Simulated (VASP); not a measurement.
# CsBr (Fm-3m) in VASP: G0W0 quasiparticle levels with r2SCAN

Aim: the G0W0 quasiparticle levels of CsBr with r2SCAN.

Everything below comes from runs of VASP 6.6.1. Logs are shortened: lines on timing, memory, paths and dates and some standing lists are left out, and cuts for length are marked.

### Step 1. The cell of the first run

Symmetry: Fm-3m, No. 225, cubic system. Conventional cell: a = 7.314 Å, b = 7.314 Å, c = 7.314 Å, α = 90.00°, β = 90.00°, γ = 90.00°. Within 4.8 Å of Cs (site symmetry m-3m) lie 6 Br at 3.66 Å. Br (site symmetry m-3m) has 6 Cs at 3.66 Å within 4.8 Å.

### Step 2. G0W0 quasiparticle levels, r2SCAN

Contents of POSCAR:

```
CsBr
1.0
    0.0000000000      3.6569616476      3.6569616476
    3.6569616476      0.0000000000      3.6569616476
    3.6569616476      3.6569616476      0.0000000000
Cs Br
1 1
Direct
    0.0000000000      0.0000000000      0.0000000000
    0.5000000000      0.5000000000      0.5000000000
```

Contents of INCAR.step1:

```
SYSTEM = CsBr
  PREC = Accurate
  ENCUT = 500
  EDIFF = 1E-8
  ISMEAR = 0
  SIGMA = 0.01
  LREAL = .FALSE.
  LASPH = .TRUE.
  NELM = 80
  ALGO = Normal
  LWAVE = .TRUE.
  LCHARG = .FALSE.
  METAGGA = R2SCAN
  LMIXTAU = .TRUE.
```

Contents of INCAR.step2:

```
SYSTEM = CsBr
  PREC = Accurate
  ENCUT = 500
  EDIFF = 1E-8
  ISMEAR = 0
  SIGMA = 0.01
  LREAL = .FALSE.
  LASPH = .TRUE.
  NELM = 1
  ALGO = Exact
  LWAVE = .TRUE.
  LCHARG = .FALSE.
  METAGGA = R2SCAN
  LMIXTAU = .TRUE.
  NBANDS = 64
  LOPTICS = .TRUE.
  ISTART = 1
```

Contents of INCAR.step3:

```
SYSTEM = CsBr
  PREC = Accurate
  ENCUT = 500
  EDIFF = 1E-8
  ISMEAR = 0
  SIGMA = 0.01
  LREAL = .FALSE.
  LASPH = .TRUE.
  ALGO = EVGW0
  LWAVE = .FALSE.
  LCHARG = .FALSE.
  METAGGA = R2SCAN
  LMIXTAU = .TRUE.
  NELMGW = 1
  NBANDS = 64
  ENCUTGW = 100.0
  NOMEGA = 96
  PRECFOCK = Fast
  ISTART = 1
  NBANDSGW = 16
  OMEGAMAX = 20
```

Contents of KPOINTS:

```
Automatic mesh
0
G
  4 4 4
  0 0 0
```

Potentials or basis: VASP PAW PBE potentials, release 64 (Cs_sv_GW, Br_GW).

Started as:

```bash
$ cat potpaw_PBE.64/Cs_sv_GW/POTCAR potpaw_PBE.64/Br_GW/POTCAR > POTCAR
$ cp INCAR.step1 INCAR
$ mpirun -np 1 vasp_std > vasp.out
$ cp INCAR.step2 INCAR
$ mpirun -np 1 vasp_std > vasp.out
$ cp INCAR.step3 INCAR
$ mpirun -np 1 vasp_std > vasp.out
```

OUTCAR:

```text
SYSTEM = CsBr
   PREC = Accurate
   ENCUT = 500
   EDIFF = 1E-8
   ISMEAR = 0
   LREAL = .FALSE.
   LASPH = .TRUE.
   METAGGA = R2SCAN
   NELMGW = 1
   ENCUTGW = 100.0
   PRECFOCK = Fast
   ISTART = 1

 ion  position               nearest neighbor table
   1  0.000  0.000  0.000-
   2  0.500  0.500  0.500-

  LATTYP: Found a face centered cubic cell.
 ALAT       =     7.3139232952

  Lattice vectors:

 A1 = (   0.0000000000,   3.6569616476,   3.6569616476)
 A2 = (   3.6569616476,   0.0000000000,   3.6569616476)
 A3 = (   3.6569616476,   3.6569616476,   0.0000000000)

Analysis of symmetry for initial positions (statically):
=====================================================================
 Subroutine PRICEL returns:
 Original cell was already a primitive cell.

 Routine SETGRP: Setting up the symmetry group for a
 face centered cubic supercell.

 Subroutine GETGRP returns: Found 48 space group operations
 (whereof 48 operations were pure point group operations)
 out of a pool of 48 trial point group operations.

The static configuration has the point symmetry O_h .

Analysis of symmetry for dynamics (positions and initial velocities):
=====================================================================
 Subroutine PRICEL returns:
 Original cell was already a primitive cell.

 Routine SETGRP: Setting up the symmetry group for a
 face centered cubic supercell.

 Subroutine GETGRP returns: Found 48 space group operations
 (whereof 48 operations were pure point group operations)
 out of a pool of 48 trial point group operations.

The dynamic configuration has the point symmetry O_h .

 Subroutine INISYM returns: Found 48 space group operations
 (whereof 48 operations are pure point group operations),
 and found     1 'primitive' translations

----------------------------------------------------------------------------------------

                                     Primitive cell

  volume of cell :      97.8118

  direct lattice vectors                    reciprocal lattice vectors
     0.000000000  3.656961648  3.656961648    -0.136725525  0.136725525  0.136725525
     3.656961648  0.000000000  3.656961648     0.136725525 -0.136725525  0.136725525
[... 47 lines left out ...]
 -0.250000  0.250000  0.000000     12.000000
  0.500000  0.500000  0.000000      3.000000
 -0.250000  0.500000  0.250000      6.000000
   k-points           NKPTS =      8   k-points in BZ     NKDIM =     64   number of bands    NBANDS=     64
   number of dos      NEDOS =    301   number of ions     NIONS =      2
   total plane-waves  NPLWV =  64000
   dimension x,y,z NGX =    40 NGY =   40 NGZ =   40
   dimension x,y,z NGXF=    80 NGYF=   80 NGZF=   80
   ions per type =               1   1
   NGX,Y,Z   is equivalent  to a cutoff of  12.86, 12.86, 12.86 a.u.
   NGXF,Y,Z  is equivalent  to a cutoff of  25.72, 25.72, 25.72 a.u.
 SYSTEM =  CsBr
   PREC   = accura    normal or accurate (medium, high low for compatibility)
   ISTART =      1    job   : 0-new  1-cont  2-samecut
   ICHARG =      0    charge: 1-file 2-atom 10-const
   ISPIN  =      1    spin polarized calculation?
   LNONCOLLINEAR =      F non collinear calculations
   LSORBIT =      F    spin-orbit coupling
   LASPH  =      T    aspherical Exc in radial PAW
   ENCUT  =  500.0 eV  36.75 Ry    6.06 a.u.   9.43  9.43  9.43*2*pi/ulx,y,z
   NELM   =     60;   NELMIN=  2; NELMDL=  0     # of ELM steps
   EDIFF  = 0.1E-07   stopping-criterion for ELM
   LREAL  =      F    real-space projection
   EDIFFG = 0.1E-06   stopping-criterion for IOM
   NSW    =      0    number of steps for IOM
   IBRION =     -1    ionic relax: 0-MD 1-quasi-New 2-CG
   NFREE  =      0    steps in history (QN), initial steepest desc. (CG)
   ISIF   =      0    stress and relaxation
   ISYM   =      3    0-nonsym 1-usesym 2-fastsym
   POTIM  = 0.5000    time-step for ionic-motion
   TEBEG  =    0.0;   TEEND  =   0.0 temperature during run
   PSTRESS=    0.0 pullay stress
   NELECT =      16.0000    total number of electrons
   NUPDOWN=      -1.0000    fix difference up-down
   EMIN   =  10.00;   EMAX   =-10.00  energy-range for DOS
   EFERMI =   0.00;   METHOD = LEGACY
   ISMEAR =     0;   SIGMA  =   0.01  broadening in eV -4-tet -1-fermi 0-gaus
   EFERMI_NEDOS =   21; number of points for ismear=-14 and -15
   IALGO  =     38    algorithm
   IMIX   =      4    mixing-type and parameters
     AMIX     =   0.40;   BMIX     =  1.00
     AMIX_MAG =   1.60;   BMIX_MAG =  1.00
  volume/ion in A,a.u.               =      48.91       330.03
  Fermi-wavevector in a.u.,A,eV,Ry     =   0.895333  1.691933 10.906710  0.801621
  Thomas-Fermi vector in A             =   2.017651
   LORBIT       =      0    0 simple, 1 ext, 2 COOP (PROOUT), +10 PAW based schemes
   METAGGA = R2SCAN    functional components
   LHFCALC =     T    Hartree Fock is set to
   PRECFOCK=fast      Normal, Fast or Accurate (Low or Medium for compatibility)
   ENCUT4O =  -1.0   cutoff for four orbital integrals eV
   NKREDX  =     1    reduce k-point grid by
   NKREDY  =     1    reduce k-point grid by
   NKREDZ  =     1    reduce k-point grid by
   AEXX    =    1.0000 exact exchange contribution
   HFSCREEN=    0.0000 screening length (either q_TF or 0.3 A-1)
   HFSCREENC=   0.0000 screening length for correlation (either q_TF or 0.3 A-1)
   ENCUTFOCK=  -1.0 apply spherical cutoff to Coloumb kernel
   IVDW    =     0    specifies the selected vdW correction
   LEPSILON=     F    determine dielectric tensor
   LRPA    =     F    only Hartree local field effects (RPA)
   LRPAFORCE           =     F    calculate RPA forces
   ENCUTGW             = 100.0    cutoff for response function in eV
   ENCUTGWSOFT         =  80.0    soft cutoff for Coulomb kernel in GW response function in eV
   ENCUTLF             =  -1.0    cutoff for local field effects
   NELMGW              =     1    number of iterations in solving QP/BSE equation
   NELMHF              =     1    number of iterations in the inner HF iteration
   NKREDLFX            =     1    NKREDLFY  =   1   NKREDLFZ  =   1
 non-spin polarized calculation
 Gauss-broadening in eV      SIGMA  =   0.01
  energy-cutoff  :      500.00
  volume of cell :       97.81
 maximum number of plane-waves:      2502
 NGX is ok and might be reduce to    40
  NGX = 20; NGY = 20; NGZ = 20
   NGX = 19   NGY = 19   NGZ = 19
 maximum number of plane-waves:       229
 NGX is ok and might be reduce to    18

 QP shifts <psi_nk| G(iteration)W_0 |psi_nk>: iteration 1
 for sc-GW calculations column KS-energies equals QP-energies in previous step
 and V_xc(KS)=  KS-energies - (<T + V_ion + V_H > + <T+V_H+V_ion>^1  + <V_x>^1)

 k-point   1 :       0.0000    0.0000    0.0000
  band No.  KS-energies  QP-energies   sigma(KS)   V_xc(KS)     V^pw_x(r,r')   Z            occupation Imag(sigma)

      1     -21.1875     -21.5768     -15.5775     -15.0025     -22.7255       0.6772       2.0000       0.9461
      2     -13.7857     -14.0123     -15.3102     -14.9187     -22.1494       0.5789       2.0000       0.9045
      3      -7.5802      -9.1597     -15.2170     -13.3046     -17.4641       0.8259       2.0000       0.0575
      4      -7.5802      -9.1597     -15.2170     -13.3046     -17.4641       0.8259       2.0000       0.0575
      5      -7.5802      -9.1597     -15.2170     -13.3046     -17.4641       0.8259       2.0000       0.0575
      6      -1.3326      -2.4233     -14.1796     -12.8333     -16.3227       0.8101       2.0000       0.0471
[... 135 lines left out ...]
      2     -13.7956     -14.0168     -15.2952     -14.9108     -22.1430       0.5756       2.0000       0.8904
      3      -7.7842      -9.3936     -14.9531     -12.9891     -17.2486       0.8194       2.0000       0.0702
      4      -7.7842      -9.3936     -14.9531     -12.9891     -17.2486       0.8194       2.0000       0.0702
      5      -7.5888      -9.1658     -15.1908     -13.2820     -17.4178       0.8262       2.0000       0.0543
      6      -1.7183      -2.9062     -13.7475     -12.2766     -15.8913       0.8076       2.0000       0.0519
[... 8 lines left out ...]
     15      10.0528      11.1058      -5.4986      -6.7882      -2.5532       0.8166       0.0000      -0.0842
     16      10.0528      11.1058      -5.4986      -6.7882      -2.5532       0.8166       0.0000      -0.0842
```

OUTCAR.step1:

```text
SYSTEM = CsBr
   PREC = Accurate
   ENCUT = 500
   EDIFF = 1E-8
   ISMEAR = 0
   LREAL = .FALSE.
   LASPH = .TRUE.
[... 322 lines left out ...]
      0.00000      0.00000      0.00000        -0.000000      0.000000      0.000000
      3.65696      3.65696      3.65696         0.000000     -0.000000     -0.000000
 -----------------------------------------------------------------------------------
    total drift:                                0.000000     -0.000000      0.000000

  FREE ENERGIE OF THE ION-ELECTRON SYSTEM (eV)
  ---------------------------------------------------
  free  energy   TOTEN  =       -44.0020529527 eV

  energy  without entropy=      -44.0020529527  energy(sigma->0) =      -44.00205295
```

Wall time 6.2 min (1 thread of Intel Xeon 6975P-C (Granite Rapids), shared host); peak memory 1.4 GiB.

Results:

| Item | Value |
| --- | --- |
| Quasiparticle gap | 6.66 eV |
| Least direct quasiparticle gap | 6.66 eV |
| Band gap of the starting levels on the mesh | 4.90 eV |
| Least direct gap of the starting levels on the mesh | 4.90 eV |

Caveat: the k points lie up to 0.37 Å⁻¹ apart; bands, screening cutoff and mesh are small and nothing is extrapolated, so the quasiparticle values aren't converged; the structure was generated, so it needn't be the stable form of CsBr; spin-orbit coupling is left out, which moves the levels of the heavy elements.
